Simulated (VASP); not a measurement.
Write the native input for VASP 6.6.1 that does the following.

| Item | Value |
| --- | --- |
| Task | electric field gradients |
| Functional | PBE |
| Potentials or basis | VASP PAW PBE potentials, release 64 (Mn_pv, Zn, S) |
| Cutoff | 520 eV |
| k mesh | 2 × 2 × 2 |
| Occupations | fermi-dirac, width 0.05 eV |
| Spin | collinear spin, ferromagnetic start |
| Starting moments | [4.26, 0.0, 0.0, 0.0, 0.0, 0.0, 0.0, 0.0, 0.0, 0.0, 0.0, 0.0, 0.0, 0.0, 0.0, 0.0] μB |
| Hubbard terms | Mn d U = 4.0 eV |
| Dipole correction | no |
| Further INCAR settings | LREAL = Auto; ALGO = Normal; EDIFF = 1e-08; NBANDS = 90 |

The structure of MnZn7S8 (a cell with a defect) lies in POSCAR:

```
MnZn7S8
1.0
    5.4093000000      5.4093000000      0.0000000000
    0.0000000000      5.4093000000      5.4093000000
    5.4093000000      0.0000000000      5.4093000000
Mn Zn S
1 7 8
Direct
    0.0000000000      0.0000000000      0.0000000000
    0.5003120291     -0.0003120291     -0.0003120291
   -0.0003120291     -0.0003120291      0.5003120291
    0.5003120291     -0.0003120291      0.5003120291
   -0.0003120291      0.5003120291     -0.0003120291
    0.5003120291      0.5003120291     -0.0003120291
   -0.0003120291      0.5003120291      0.5003120291
    0.5000000000      0.5000000000      0.5000000000
    0.1281283651      0.1281283651      0.1281283651
    0.6156149046      0.1281283651      0.1281283651
    0.1281283651      0.1281283651      0.6156149046
    0.6250333992      0.1248998024      0.6250333992
    0.1281283651      0.6156149046      0.1281283651
    0.6250333992      0.6250333992      0.1248998024
    0.1248998024      0.6250333992      0.6250333992
    0.6250333992      0.6250333992      0.6250333992
```

The input as run:

INCAR

```
SYSTEM = MnZn7S8
PREC = Accurate ; ENCUT = 520
EDIFF = 1E-8 ; ISMEAR = -1
SIGMA = 0.05 ; LREAL = Auto
LASPH = .TRUE. ; NELM = 150
ALGO = Normal ; ISIF = 2
LWAVE = .FALSE. ; LCHARG = .FALSE.
ISPIN = 2 ; MAGMOM = 4.26 0 0 0 0 0 0 0 0 0 0 0 0 0 0 0
LORBIT = 11 ; LMAXMIX = 4
LDAU = .TRUE. ; LDAUTYPE = 2
LDAUL = 2 -1 -1 ; LDAUU = 4 0 0
LDAUJ = 0 0 0 ; LDAUPRINT = 1
GGA = PE ; LEFG = .TRUE.
NBANDS = 90
```

KPOINTS

```
Automatic mesh
0
G
  2 2 2
  0 0 0
```

Potentials or basis: VASP PAW PBE potentials, release 64 (Mn_pv, Zn, S).

Run with:

```console
$ cat potpaw_PBE.64/Mn_pv/POTCAR potpaw_PBE.64/Zn/POTCAR potpaw_PBE.64/S/POTCAR > POTCAR
$ mpirun -np 1 vasp_std > vasp.out
```

Results of the run:

```
Pressure                                              : 3.2 GPa
Largest force                                         : 0.009 eV/Å
Band gap on the k mesh                                : 1.88 eV
Net moment                                            : 5.00 μB per cell
Site moments                                          : Mn +4.49; Zn +0.01, +0.00 (each value once); S +0.01, +0.00 (each value once) μB
Largest electric field gradient by atom               : Mn +0.0; Zn -5.0, +0.0 (each value once); S -37.8, +0.4 (each value once) V/Å²
Valence electrons inside the program's atomic spheres : Mn 11.41; Zn 10.80, 10.79 (each value once); S 3.78, 3.76 (each value once)
```

Caveat: the k points lie up to 0.50 Å⁻¹ apart; without QUAD_EFG the Cq values of the log hold for a quadrupole moment of 1 mb, not for the nuclei.

Run time: 11 min on 1 thread of Intel(R) Xeon(R) Platinum 8259CL CPU @ 2.50GHz (Skylake/Cascade Lake), with other jobs on the host, peak memory 0.71 GiB.
